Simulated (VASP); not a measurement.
# MgO in VASP: a series of runs

The runs below take MgO through single point, with PBE.

Everything below comes from runs of VASP 6.6.1. Logs are shortened: lines on timing, memory, paths and dates and some standing lists are left out, and cuts for length are marked.

**1. The cell of the first run**

The cell holds a slab with vacuum, 2 atoms: a = 3.306 Å, b = 3.306 Å, c = 28.000 Å, α = 90.00°, β = 90.00°, γ = 120.00°.

**2. Single point, PBE**

Contents of INCAR:

```
ALGO = Normal ; DIPOL = 0.5 0.5 0.500
EDIFF = 1E-6 ; ENCUT = 520
GGA = PE ; GGA_COMPAT = F
IDIPOL = 3 ; ISIF = 2
ISMEAR = 0 ; LASPH = T
LCHARG = T ; LDIPOL = T
LELF = T ; LREAL = F
LVACPOTAV = T ; LVHAR = T
LWAVE = F ; NBANDS = 11
NELM = 120 ; NELMDL = -8
PREC = Accurate ; SIGMA = 0.02
```

Contents of KPOINTS:

```
k-points
0
Gamma
  9 9 1
```

Contents of POSCAR:

```
MgO
1.0
    3.3060000000      0.0000000000      0.0000000000
   -1.6530000000      2.8630799849      0.0000000000
    0.0000000000      0.0000000000     28.0000000000
Mg O
1 1
Direct
    0.3333333333      0.6666666667      0.5025535714
    0.6666666667      0.3333333333      0.4974464286
```

Potentials or basis: VASP PAW PBE potentials, release 64 (Mg, O).

Run with:

```bash
cat potpaw_PBE.64/Mg/POTCAR potpaw_PBE.64/O/POTCAR > POTCAR
mpirun -np 1 vasp_std > vasp.out
```

OUTCAR:

```text
EDIFF = 1E-6
   ENCUT = 520
   GGA = PE
   ISIF = 2
   ISMEAR = 0
   LASPH = T
   LREAL = F
   NELM = 120
   NELMDL = -8
   PREC = Accurate

 ion  position               nearest neighbor table
   1  0.333  0.667  0.503-   2 1.91   2 1.91   2 1.91
   2  0.667  0.333  0.497-   1 1.91   1 1.91   1 1.91

  LATTYP: Found a hexagonal cell.
 ALAT       =     3.3060000000
 C/A-ratio  =     8.4694494858

  Lattice vectors:

 A1 = (   3.3060000000,   0.0000000000,   0.0000000000)
 A2 = (  -1.6530000000,   2.8630799849,   0.0000000000)
 A3 = (   0.0000000000,   0.0000000000,  28.0000000000)

Analysis of symmetry for initial positions (statically):
=====================================================================
 Subroutine PRICEL returns:
 Original cell was already a primitive cell.

 Routine SETGRP: Setting up the symmetry group for a
 hexagonal supercell.

 Subroutine GETGRP returns: Found  6 space group operations
 (whereof  6 operations were pure point group operations)
 out of a pool of 24 trial point group operations.

The static configuration has the point symmetry C_3v.

Analysis of symmetry for dynamics (positions and initial velocities):
=====================================================================
 Subroutine PRICEL returns:
 Original cell was already a primitive cell.

 Routine SETGRP: Setting up the symmetry group for a
 hexagonal supercell.

 Subroutine GETGRP returns: Found  6 space group operations
 (whereof  6 operations were pure point group operations)
 out of a pool of 24 trial point group operations.

The dynamic configuration has the point symmetry C_3v.

 Subroutine INISYM returns: Found  6 space group operations
 (whereof  6 operations are pure point group operations),
 and found     1 'primitive' translations

----------------------------------------------------------------------------------------

                                     Primitive cell

  volume of cell :     265.0296

  direct lattice vectors                    reciprocal lattice vectors
     3.306000000  0.000000000  0.000000000     0.302480339  0.174637105  0.000000000
    -1.653000000  2.863079985  0.000000000     0.000000000  0.349274210  0.000000000
     0.000000000  0.000000000 28.000000000     0.000000000  0.000000000  0.035714286

  length of vectors
     3.306000000  3.306000000 28.000000000     0.349274210  0.349274210  0.035714286

  position of ions in fractional coordinates (direct lattice)
     0.333333333  0.666666667  0.502553571
     0.666666667  0.333333333  0.497446429
[... 76 lines left out ...]
   NUPDOWN=      -1.0000    fix difference up-down
   EMIN   =  10.00;   EMAX   =-10.00  energy-range for DOS
   EFERMI =   0.00;   METHOD = LEGACY
   ISMEAR =     0;   SIGMA  =   0.02  broadening in eV -4-tet -1-fermi 0-gaus
   EFERMI_NEDOS =   21; number of points for ismear=-14 and -15
   IALGO  =     38    algorithm
   IMIX   =      4    mixing-type and parameters
     AMIX     =   0.40;   BMIX     =  1.00
     AMIX_MAG =   1.60;   BMIX_MAG =  1.00
  volume/ion in A,a.u.               =     132.51       894.25
  Fermi-wavevector in a.u.,A,eV,Ry     =   0.509730  0.963250  3.535127  0.259824
  Thomas-Fermi vector in A             =   1.522383
   LORBIT       =      0    0 simple, 1 ext, 2 COOP (PROOUT), +10 PAW based schemes
   GGA     = PE    functional components
   LHFCALC =     F    Hartree Fock is set to
   AEXX    =    0.0000 exact exchange contribution
   IVDW    =     0    specifies the selected vdW correction
   LEPSILON=     F    determine dielectric tensor
   LRPA    =     F    only Hartree local field effects (RPA)
 non-spin polarized calculation
 Gauss-broadening in eV      SIGMA  =   0.02
  energy-cutoff  :      520.00
  volume of cell :      265.03
 maximum number of plane-waves:      7166
 NGX is ok and might be reduce to    28
   NGX = 13   NGY = 13   NGZ =105

 number of electron       7.9999997 magnetization

 dipolmoment           0.000000      0.000000     -0.070503 electrons x Angstroem

 Free energy of the ion-electron system (eV)
  ---------------------------------------------------
  ext. energy  EPLUGINS =         0.00000000
  ---------------------------------------------------
  free energy    TOTEN  =       -10.93078461 eV

  energy without entropy =      -10.93078461  energy(sigma->0) =      -10.93078461

 E-fermi :  -4.8193     XC(G=0):  -1.3680

 val. band max:       -4.9697302208   @ k =   0.3333   0.3333   0.0000
 cond. band min:      -1.8414650407   @ k =   0.0000   0.0000   0.0000
 fundamental gap:      3.1282651801
 Fermi energy:        -4.8193390912

 k-point     1 :       0.0000    0.0000    0.0000
  band No.  band energies     occupation
      1     -20.2939      2.00000
      2      -5.9456      2.00000
      3      -5.2767      2.00000
      4      -5.2767      2.00000
      5      -1.8415      0.00000
      6      -0.1107      0.00000
      7       0.2392      0.00000
      8       0.8017      0.00000
      9       1.2306      0.00000
     10       1.8008      0.00000
     11       1.9669      0.00000
[... 141 lines left out ...]
 k-point    12 :       0.3333    0.3333    0.0000
  band No.  band energies     occupation
      1     -19.8441      2.00000
      2      -6.6276      2.00000
      3      -6.5418      2.00000
      4      -4.9697      2.00000
      5       3.0171      0.00000
      6       3.4856      0.00000
      7       4.6167      0.00000
      8       4.8361      0.00000
      9       5.0841      0.00000
     10       6.0615      0.00000
     11       6.1678      0.00000

------------------------ aborting loop because EDIFF is reached ----------------------------------------

  FORCE on cell =-STRESS in cart. coord.  units (eV):
  Direction    XX          YY          ZZ          XY          YZ          ZX
  --------------------------------------------------------------------------------------
  -------------------------------------------------------------------------------------
  Total       -0.2185850     -0.2185850     -0.1220437      0.0000000      0.0000000     -0.0000000
  in kB       -1.3214070     -1.3214070     -0.7377882      0.0000000      0.0000000     -0.0000000
  external PRESSURE =      -1.1268674 kB  Pullay stress =       0.0000000 kB

 VOLUME and BASIS-vectors are now :
 -----------------------------------------------------------------------------
  energy-cutoff  :      520.00
  volume of cell :      265.03
      direct lattice vectors                 reciprocal lattice vectors
     3.306000000  0.000000000  0.000000000     0.302480339  0.174637105  0.000000000
    -1.653000000  2.863079985  0.000000000     0.000000000  0.349274210  0.000000000
     0.000000000  0.000000000 28.000000000     0.000000000  0.000000000  0.035714286

 POSITION                                       TOTAL-FORCE (eV/Angst)
 -----------------------------------------------------------------------------------
     -0.00000      1.90872     14.07150         0.000000      0.000000     -0.711644
      1.65300      0.95436     13.92850        -0.000000     -0.000000      0.711644
 -----------------------------------------------------------------------------------
    total drift:                                0.000000     -0.000000     -0.000234

  FREE ENERGIE OF THE ION-ELECTRON SYSTEM (eV)
  ---------------------------------------------------
  free  energy   TOTEN  =       -10.9307846078 eV

  energy  without entropy=      -10.9307846078  energy(sigma->0) =      -10.93078461

 vacuum level on the upper side and lower side of the slab        -0.084         1.264
```

OSZICAR:

```text
N       E                     dE             d eps       ncg     rms          rms(c)
DAV:   1     0.651021042035E+02    0.65102E+02   -0.25033E+03   288   0.458E+02
DAV:   2    -0.425447458222E+01   -0.69357E+02   -0.61786E+02   431   0.962E+01
DAV:   3    -0.141386607347E+02   -0.98842E+01   -0.98739E+01   321   0.542E+01
[... 16 lines left out ...]
DAV:  20    -0.109307380329E+02   -0.91747E-04   -0.16507E-05   285   0.116E-02    0.129E-03
DAV:  21    -0.109307697573E+02   -0.31724E-04   -0.21114E-06   304   0.402E-03    0.646E-04
DAV:  22    -0.109307796504E+02   -0.98931E-05   -0.20457E-07   299   0.177E-03    0.344E-04
DAV:  23    -0.109307836395E+02   -0.39891E-05   -0.43387E-08   305   0.851E-04    0.125E-04
DAV:  24    -0.109307846078E+02   -0.96823E-06   -0.97307E-09   293   0.373E-04
   1 F= -.10930785E+02 E0= -.10930785E+02  d E =-.773340E-28
```

Run time: 84 s. Hardware: 1 thread of Intel Xeon 8481C, shared host; peak memory 0.4 GiB.

What came out:

| Property | Result |
| --- | --- |
| Free energy | -10.9308 eV |
| Largest force | 0.712 eV/Å |
| Band gap on the k mesh | 3.13 eV (least direct gap 3.44 eV) |

Forces on the atoms (eV/Å):
```
Mg   0.000  0.000 -0.712
O    0.000  0.000  0.712
```

**3. Single point, PBE**

This run uses another cell than the first one.

Contents of INCAR:

```
  ALGO = Normal
  DIPOL = 0.5 0.5 0.500
  EDIFF = 1E-6
  ENCUT = 520
  GGA = PE
  GGA_COMPAT = F
  IDIPOL = 3
  ISIF = 2
  ISMEAR = 0
  LASPH = T
  LCHARG = F
  LDIPOL = T
  LREAL = F
  LWAVE = F
  NBANDS = 11
  NELM = 120
  NELMDL = -8
  PREC = Accurate
  SIGMA = 0.02
```

KPOINTS is that of step 2.

Contents of POSCAR:

```
MgO
1.0
    3.4340000000      0.0000000000      0.0000000000
   -1.7170000000      2.9739312366      0.0000000000
    0.0000000000      0.0000000000     28.0000000000
Mg O
1 1
Direct
    0.3333333333      0.6666666667      0.5127500000
    0.6666666667      0.3333333333      0.4872500000
```

Potentials or basis: VASP PAW PBE potentials, release 64 (Mg, O).

Run with:

```bash
cat potpaw_PBE.64/Mg/POTCAR potpaw_PBE.64/O/POTCAR > POTCAR
mpirun -np 1 vasp_std > vasp.out
```

Wall time 63 s (1 thread of Intel Xeon 8481C, shared host); peak memory 0.42 GiB.

It converged, with:

| Property | Result |
| --- | --- |
| Free energy | -9.5754 eV |
| Largest force | 3.464 eV/Å |
| Band gap on the k mesh | 1.25 eV |

Forces on the atoms (eV/Å):
```
Mg   0.000  0.000 -3.464
O    0.000  0.000  3.464
```

Levels at points of the mesh, in eV from the valence-band top:
```tsv
k point	band 1	band 2	band 3	band 4	band 5	band 6	band 7	band 8
(0.00, 0.00, 0.00)	-15.10	-1.64	0.00	0.00	1.25	3.33	3.89	4.84
```
